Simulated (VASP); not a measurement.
Set up this calculation in VASP 6.6.1, as the native input.

```
Task                   : single point
Functional             : PBE
Potentials or basis    : VASP PAW PBE potentials, release 64 (Cr_pv)
Cutoff                 : 500 eV
k mesh                 : 20 × 20 × 20
Occupations            : gaussian, width 0.1 eV
Spin                   : no spin polarisation
Dipole correction      : no
Further INCAR settings : ALGO = Normal; EDIFF = 1e-06; NBANDS = 12
```

The structure of Cr lies in POSCAR:

```
Cr
1.0
   -1.4238877279      1.4238877279      1.4238877279
    1.4238877279     -1.4238877279      1.4238877279
    1.4238877279      1.4238877279     -1.4238877279
Cr
1
Direct
    0.0000000000      0.0000000000      0.0000000000
```

The input as run:

INCAR

```
SYSTEM = Cr
PREC = Accurate
ENCUT = 500
EDIFF = 1E-6
ISMEAR = 0
SIGMA = 0.1
LREAL = .FALSE.
LASPH = .TRUE.
NELM = 120
ALGO = Normal
ISIF = 2
LWAVE = .FALSE.
LCHARG = .TRUE.
GGA = PE
LELF = .TRUE.
LVHAR = .TRUE.
NBANDS = 12
GGA_COMPAT = .FALSE.
```

KPOINTS

```
Automatic mesh
0
G
  20 20 20
  0 0 0
```

Potentials or basis: VASP PAW PBE potentials, release 64 (Cr_pv).

The run is started by

```sh
$ cat potpaw_PBE.64/Cr_pv/POTCAR > POTCAR
$ mpirun -np 1 vasp_std > vasp.out
```

Results of the run:

```
Pressure               : -1.3 GPa
Band gap on the k mesh : zero (bands 6 and 7 overlap by 3.36 eV)
```

Caveat: an empty level that is flat over the whole mesh can mark a ghost state of the potentials, or a narrow d or f band; the run has no spin polarisation.

It took 13 s on 1 thread of Intel(R) Xeon(R) 6975P-C (Granite Rapids), with other jobs on the host, peak memory 0.13 GiB.
